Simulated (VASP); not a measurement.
# In5Sb (P-62m) in VASP: further runs

Runs on In5Sb. Level: PBE. Tasks: single point.

Everything below comes from runs of VASP 6.6.1. Logs are shortened: lines on timing, memory, paths and dates and some standing lists are left out, and cuts for length are marked.

## 1. The cell of the first run

It takes space group P-62m (No. 189, hexagonal). The conventional cell has a = 6.234 Å, b = 6.234 Å, c = 5.795 Å, α = 90.00°, β = 90.00°, γ = 120.00°. Within 4.5 Å of In (site symmetry m2m) lie 10 In at 3.45 to 3.68 Å and 2 Sb at 3.52 Å. Within 4.7 Å of In (site symmetry -6) lie 9 In at 3.59 to 3.60 Å and 3 Sb at 3.60 Å. Sb (site symmetry -62m) has 12 In at 3.52 to 3.60 Å within 4.6 Å.

The cell was generated, and may not be a known phase.

## 2. Single point, PBE

Input file INCAR:

```
PREC = Accurate ; ENCUT = 520
EDIFF = 1E-6 ; ISMEAR = 0
SIGMA = 0.1 ; LREAL = F
LASPH = T ; NELM = 100
ALGO = Normal ; ISIF = 2
LWAVE = F ; LCHARG = T
GGA = PE ; LELF = T
LVHAR = T ; NBANDS = 44
```

Input file KPOINTS:

```
regular mesh
0
Gamma
  3 3 4
```

Input file POSCAR:

```
In5Sb
1.0
    6.2340262000      0.0000000000      0.0000000000
   -3.1170131000      5.3988250600      0.0000000000
    0.0000000000      0.0000000000      5.7945097800
In Sb
5 1
Direct
    0.0000000000      0.6807405900      0.5000000000
    0.6807405900      0.0000000000      0.5000000000
    0.3192594100      0.3192594100      0.5000000000
    0.6666666700      0.3333333300      0.0000000000
    0.3333333300      0.6666666700      0.0000000000
    0.0000000000      0.0000000000      0.0000000000
```

Potentials or basis: VASP PAW PBE potentials, release 64 (In_d, Sb).

Launch:

```bash
cat potpaw_PBE.64/In_d/POTCAR potpaw_PBE.64/Sb/POTCAR > POTCAR
mpirun -np 1 vasp_std > vasp.out
```

OUTCAR:

```text
PREC = Accurate
   ENCUT = 520
   EDIFF = 1E-6
   ISMEAR = 0
   LREAL = F
   LASPH = T
   NELM = 100
   ISIF = 2
   GGA = PE

 ion  position               nearest neighbor table
   1  0.000  0.681  0.500-   2 3.45   3 3.45   6 3.52   6 3.52   5 3.59   5 3.59   4 3.59   4 3.59
                             2 3.68   3 3.68   3 3.68   2 3.68
   2  0.681  0.000  0.500-   3 3.45   1 3.45   6 3.52   6 3.52   4 3.59   4 3.59   5 3.59   5 3.59
                             3 3.68   1 3.68   3 3.68   1 3.68
   3  0.319  0.319  0.500-   2 3.45   1 3.45   6 3.52   6 3.52   4 3.59   4 3.59   5 3.59   5 3.59
                             2 3.68   1 3.68   1 3.68   2 3.68
   4  0.667  0.333  0.000-   2 3.59   2 3.59   1 3.59   1 3.59   3 3.59   3 3.59   6 3.60   5 3.60
                             5 3.60   6 3.60   6 3.60   5 3.60
   5  0.333  0.667  0.000-   1 3.59   1 3.59   2 3.59   2 3.59   3 3.59   3 3.59   6 3.60   4 3.60
                             4 3.60   6 3.60   6 3.60   4 3.60
   6  0.000  0.000  0.000-   2 3.52   2 3.52   3 3.52   1 3.52   1 3.52   3 3.52   5 3.60   4 3.60
                             4 3.60   5 3.60   4 3.60   5 3.60

  LATTYP: Found a hexagonal cell.
 ALAT       =     6.2340262000
 C/A-ratio  =     0.9294971811

  Lattice vectors:

 A1 = (   6.2340262000,   0.0000000000,   0.0000000000)
 A2 = (  -3.1170131000,   5.3988250600,   0.0000000000)
 A3 = (   0.0000000000,   0.0000000000,   5.7945097800)

Analysis of symmetry for initial positions (statically):
=====================================================================
 Subroutine PRICEL returns:
 Original cell was already a primitive cell.

 Routine SETGRP: Setting up the symmetry group for a
 hexagonal supercell.

 Subroutine GETGRP returns: Found 12 space group operations
 (whereof 12 operations were pure point group operations)
 out of a pool of 24 trial point group operations.

The static configuration has the point symmetry D_3h.

Analysis of symmetry for dynamics (positions and initial velocities):
=====================================================================
 Subroutine PRICEL returns:
 Original cell was already a primitive cell.

 Routine SETGRP: Setting up the symmetry group for a
 hexagonal supercell.

 Subroutine GETGRP returns: Found 12 space group operations
 (whereof 12 operations were pure point group operations)
 out of a pool of 24 trial point group operations.

The dynamic configuration has the point symmetry D_3h.

 Subroutine INISYM returns: Found 12 space group operations
 (whereof 12 operations are pure point group operations),
 and found     1 'primitive' translations

----------------------------------------------------------------------------------------

                                     Primitive cell

  volume of cell :     195.0224

  direct lattice vectors                    reciprocal lattice vectors
     6.234026200  0.000000000  0.000000000     0.160409977  0.092612743  0.000000000
    -3.117013100  5.398825060  0.000000000     0.000000000  0.185225487  0.000000000
     0.000000000  0.000000000  5.794509780     0.000000000  0.000000000  0.172577153

  length of vectors
     6.234026200  6.234026203  5.794509780     0.185225487  0.185225487  0.172577153

  position of ions in fractional coordinates (direct lattice)
     1.000000000  0.680740590  0.500000000
     0.680740590  0.000000000  0.500000000
     0.319259410  0.319259410  0.500000000
     0.666666670  0.333333330  0.000000000
     0.333333330  0.666666670  0.000000000
     0.000000000  0.000000000  0.000000000

  ion indices of the primitive-cell ions
   primitive index   ion index
                 1           1
                 2           2
                 3           3
                 4           4
                 5           5
                 6           6

----------------------------------------------------------------------------------------

 KPOINTS: regular mesh

Automatic generation of k-mesh.
 Grid dimensions read from file:
 generate k-points for:    3    3    4

 Generating k-lattice:

  Cartesian coordinates                     Fractional coordinates (reciprocal lattice)
     0.053469992  0.030870914  0.000000000     0.333333333 -0.000000000  0.000000000
     0.000000000  0.061741829  0.000000000     0.000000000  0.333333333  0.000000000
     0.000000000  0.000000000  0.043144288     0.000000000  0.000000000  0.250000000

  Length of vectors
     0.061741829  0.061741829  0.043144288

  Shift w.r.t. Gamma in fractional coordinates (k-lattice)
     0.000000000  0.000000000  0.000000000

 Subroutine IBZKPT returns following result:
 ===========================================

 Found      9 irreducible k-points:

 Following reciprocal coordinates:
            Coordinates               Weight
  0.000000  0.000000  0.000000      1.000000
  0.333333  0.000000  0.000000      6.000000
  0.333333  0.333333  0.000000      2.000000
  0.000000  0.000000  0.250000      2.000000
  0.333333  0.000000  0.250000     12.000000
  0.333333  0.333333  0.250000      4.000000
  0.000000  0.000000  0.500000      1.000000
  0.333333  0.000000  0.500000      6.000000
  0.333333  0.333333  0.500000      2.000000
   k-points           NKPTS =      9   k-points in BZ     NKDIM =      9   number of bands    NBANDS=     44
   number of dos      NEDOS =    301   number of ions     NIONS =      6
   total plane-waves  NPLWV = 110592
   dimension x,y,z NGX =    48 NGY =   48 NGZ =   48
   dimension x,y,z NGXF=    96 NGYF=   96 NGZF=   96
   ions per type =               5   1
   NGX,Y,Z   is equivalent  to a cutoff of  12.80, 12.80, 13.77 a.u.
   NGXF,Y,Z  is equivalent  to a cutoff of  25.60, 25.60, 27.54 a.u.
 SYSTEM =  unknown system
   PREC   = accura    normal or accurate (medium, high low for compatibility)
   ISTART =      0    job   : 0-new  1-cont  2-samecut
   ICHARG =      2    charge: 1-file 2-atom 10-const
   ISPIN  =      1    spin polarized calculation?
   LNONCOLLINEAR =      F non collinear calculations
   LSORBIT =      F    spin-orbit coupling
   LASPH  =      T    aspherical Exc in radial PAW
   ENCUT  =  520.0 eV  38.22 Ry    6.18 a.u.  11.59 11.59 10.77*2*pi/ulx,y,z
   NELM   =    100;   NELMIN=  2; NELMDL= -5     # of ELM steps
   EDIFF  = 0.1E-05   stopping-criterion for ELM
   LREAL  =      F    real-space projection
[... 7 lines left out ...]
   TEBEG  =    0.0;   TEEND  =   0.0 temperature during run
   PSTRESS=    0.0 pullay stress
   NELECT =      70.0000    total number of electrons
   NUPDOWN=      -1.0000    fix difference up-down
   EMIN   =  10.00;   EMAX   =-10.00  energy-range for DOS
   EFERMI =   0.00;   METHOD = LEGACY
   ISMEAR =     0;   SIGMA  =   0.10  broadening in eV -4-tet -1-fermi 0-gaus
   EFERMI_NEDOS =   21; number of points for ismear=-14 and -15
   IALGO  =     38    algorithm
   IMIX   =      4    mixing-type and parameters
     AMIX     =   0.40;   BMIX     =  1.00
     AMIX_MAG =   1.60;   BMIX_MAG =  1.00
  volume/ion in A,a.u.               =      32.50       219.35
  Fermi-wavevector in a.u.,A,eV,Ry     =   1.163445  2.198593 18.416915  1.353605
  Thomas-Fermi vector in A             =   2.299995
   LORBIT       =      0    0 simple, 1 ext, 2 COOP (PROOUT), +10 PAW based schemes
   GGA     = PE    functional components
   LHFCALC =     F    Hartree Fock is set to
   AEXX    =    0.0000 exact exchange contribution
   IVDW    =     0    specifies the selected vdW correction
   LEPSILON=     F    determine dielectric tensor
   LRPA    =     F    only Hartree local field effects (RPA)
 non-spin polarized calculation
 Gauss-broadening in eV      SIGMA  =   0.10
  energy-cutoff  :      520.00
  volume of cell :      195.02
 maximum number of plane-waves:      5283
 NGX is ok and might be reduce to    48

 number of electron      70.0000004 magnetization

 Free energy of the ion-electron system (eV)
  ---------------------------------------------------
  ext. energy  EPLUGINS =         0.00000000
  ---------------------------------------------------
  free energy    TOTEN  =       -16.42945024 eV

  energy without entropy =      -16.41506075  energy(sigma->0) =      -16.42225550

 E-fermi :   5.2295     XC(G=0):  -9.2778

 val. band max:        5.2162036815   @ k =   0.0000   0.0000   0.5000
 cond. band min:       5.2619896389   @ k =   0.3333   0.0000   0.0000
 fundamental gap:      0.0457859574
 Fermi energy:         5.2295331870

 k-point     1 :       0.0000    0.0000    0.0000
  band No.  band energies     occupation
      1      -9.1821      2.00000
      2      -9.1821      2.00000
      3      -9.1743      2.00000
      4      -9.1490      2.00000
      5      -9.1490      2.00000
      6      -9.1353      2.00000
[... 36 lines left out ...]
     43       7.6992      0.00000
     44       7.9387      0.00000

 k-point     2 :       0.3333    0.0000    0.0000
  band No.  band energies     occupation
      1      -9.2279      2.00000
      2      -9.1934      2.00000
      3      -9.1880      2.00000
      4      -9.1569      2.00000
      5      -9.1558      2.00000
      6      -9.1391      2.00000
[... 36 lines left out ...]
     43       8.9673      0.00000
     44       9.4862      0.00000

 k-point     3 :       0.3333    0.3333    0.0000
  band No.  band energies     occupation
      1      -9.2365      2.00000
      2      -9.2280      2.00000
      3      -9.2280      2.00000
      4      -9.1413      2.00000
      5      -9.1339      2.00000
      6      -9.1339      2.00000
[... 36 lines left out ...]
     43       9.4517      0.00000
     44       9.5818      0.00000

 k-point     4 :       0.0000    0.0000    0.2500
  band No.  band energies     occupation
      1      -9.1838      2.00000
      2      -9.1838      2.00000
      3      -9.1718      2.00000
      4      -9.1402      2.00000
      5      -9.1374      2.00000
      6      -9.1374      2.00000
[... 177 lines left out ...]
     43      11.0360      0.00000
     44      11.0360      0.00000

 k-point     8 :       0.3333    0.0000    0.5000
  band No.  band energies     occupation
      1      -9.2233      2.00000
      2      -9.1963      2.00000
      3      -9.1856      2.00000
      4      -9.1632      2.00000
      5      -9.1517      2.00000
      6      -9.1442      2.00000
[... 36 lines left out ...]
     43       9.5235      0.00000
     44       9.8798      0.00000

 k-point     9 :       0.3333    0.3333    0.5000
  band No.  band energies     occupation
      1      -9.2359      2.00000
      2      -9.2235      2.00000
      3      -9.2235      2.00000
      4      -9.1452      2.00000
      5      -9.1452      2.00000
      6      -9.1405      2.00000
[... 36 lines left out ...]
     43       9.8373      0.00000
     44      10.0169      0.00000

------------------------ aborting loop because EDIFF is reached ----------------------------------------

  FORCE on cell =-STRESS in cart. coord.  units (eV):
  Direction    XX          YY          ZZ          XY          YZ          ZX
  --------------------------------------------------------------------------------------
  -------------------------------------------------------------------------------------
  Total       -4.7097970     -4.7097970     -4.0054306      0.0000000     -0.0000000      0.0000000
  in kB      -38.6926247    -38.6926247    -32.9060096      0.0000000     -0.0000000      0.0000000
  external PRESSURE =     -36.7637530 kB  Pullay stress =       0.0000000 kB

 VOLUME and BASIS-vectors are now :
 -----------------------------------------------------------------------------
  energy-cutoff  :      520.00
  volume of cell :      195.02
      direct lattice vectors                 reciprocal lattice vectors
     6.234026200  0.000000000  0.000000000     0.160409977  0.092612743  0.000000000
    -3.117013100  5.398825060  0.000000000     0.000000000  0.185225487  0.000000000
     0.000000000  0.000000000  5.794509780     0.000000000  0.000000000  0.172577153

 POSITION                                       TOTAL-FORCE (eV/Angst)
 -----------------------------------------------------------------------------------
     -2.12188      3.67520      2.89725        -0.051083      0.088478      0.000000
      4.24375      0.00000      2.89725         0.102165      0.000000     -0.000000
      0.99514      1.72363      2.89725        -0.051083     -0.088478      0.000000
      3.11701      1.79961      0.00000         0.000000     -0.000000      0.000000
     -0.00000      3.59922      0.00000         0.000000      0.000000      0.000000
      0.00000      0.00000      0.00000         0.000000      0.000000      0.000000
 -----------------------------------------------------------------------------------
    total drift:                                0.000000      0.000000     -0.000000

  FREE ENERGIE OF THE ION-ELECTRON SYSTEM (eV)
  ---------------------------------------------------
  free  energy   TOTEN  =       -16.4294502439 eV

  energy  without entropy=      -16.4150607503  energy(sigma->0) =      -16.42225550
```

It took 76 s on 1 thread of Intel Xeon Platinum 8488C (Sapphire Rapids), shared host; peak memory 0.34 GiB.

What came out:

```yaml
Free_energy: -16.4295 eV
Pressure: -3.7 GPa
Largest_force: 0.102 eV/Å
Band_gap_on_the_k_mesh: zero (bands 35 and 36 overlap by 1.06 eV)
```

Forces on the atoms (eV/Å):
```
In  -0.051  0.088  0.000
In   0.102  0.000  0.000
In  -0.051 -0.088  0.000
In   0.000  0.000  0.000
In   0.000  0.000  0.000
Sb   0.000  0.000  0.000
```

Levels at points of the mesh, in eV from the Fermi level:
| k point | band 33 | band 34 | band 35 | band 36 | band 37 | band 38 |
| --- | --- | --- | --- | --- | --- | --- |
| (0.00, 0.00, 0.00) | -1.53 | -1.53 | 0.73 | 0.78 | 0.78 | 1.08 |
| (0.00, 0.00, 0.50) | -1.70 | -1.62 | -0.57 | -0.20 | -0.20 | -0.01 |

Caveat: the k points lie up to 0.39 Å⁻¹ apart, too coarse for converged energies and pressures of a metal; spin-orbit coupling is left out, which moves the levels of the heavy elements.

## 3. Single point, PBE

This run uses another cell than the first one, of 27.83 Å³/atom.

Input file INCAR:

```
PREC = Accurate
ENCUT = 520
EDIFF = 1E-6
ISMEAR = 0
SIGMA = 0.1
LREAL = False
LASPH = True
NELM = 80
ALGO = Fast
ISIF = 2
LWAVE = False
LCHARG = True
GGA = PE
LELF = True
LVHAR = True
NBANDS = 44
```

Input file KPOINTS:

```
Automatic mesh
0
Gamma
  6 6 8
```

Input file POSCAR:

```
In5Sb
1.0
    5.8903732257      0.0000000000      0.0000000000
   -2.9451866128      5.1012128512      0.0000000000
    0.0000000000      0.0000000000      5.5567832431
In Sb
5 1
Direct
    0.0000000000      0.6685729064      0.5000000000
    0.6685729064      0.0000000000      0.5000000000
    0.3314270936      0.3314270936      0.5000000000
    0.6666666667      0.3333333333      0.0000000000
    0.3333333333      0.6666666667      0.0000000000
    0.0000000000      0.0000000000      0.0000000000
```

Potentials or basis: VASP PAW PBE potentials, release 64 (In_d, Sb).

Launch:

```bash
cat potpaw_PBE.64/In_d/POTCAR potpaw_PBE.64/Sb/POTCAR > POTCAR
mpirun -np 1 vasp_std > vasp.out
```

It took 5.3 min on 1 thread of Intel Xeon Platinum 8488C (Sapphire Rapids), shared host; peak memory 0.42 GiB.

Results (log left out):

| Quantity | Value |
| --- | --- |
| Free energy | -16.8153 eV |
| Pressure | -0.1 GPa |
| Band gap on the k mesh | zero (bands 35 and 36 overlap by 2.50 eV) |

Levels at points of the mesh, in eV from the Fermi level:
| k point | band 31 | band 32 | band 33 | band 34 | band 35 | band 36 | band 37 | band 38 | band 39 | band 40 |
| --- | --- | --- | --- | --- | --- | --- | --- | --- | --- | --- |
| (0.00, 0.00, 0.00) | -3.66 | -3.30 | -2.15 | -2.15 | 0.82 | 0.82 | 0.88 | 0.91 | 1.86 | 2.04 |
| (0.50, 0.00, 0.00) | -3.07 | -2.52 | -1.47 | -0.68 | -0.19 | 0.39 | 0.51 | 1.30 | 1.95 | 2.10 |
| (0.00, 0.00, 0.50) | -2.50 | -2.36 | -2.36 | -1.98 | -1.17 | -0.82 | -0.82 | -0.35 | -0.35 | 2.00 |
| (0.50, 0.00, 0.50) | -3.66 | -3.33 | -2.61 | 0.88 | 1.50 | 1.51 | 2.60 | 2.60 | 3.08 | 3.21 |

Caveat: spin-orbit coupling is left out, which moves the levels of the heavy elements.

(Part 1 of 2 ends here.)

The gap in the log of VASP goes by the Fermi energy; the results here count the filled bands.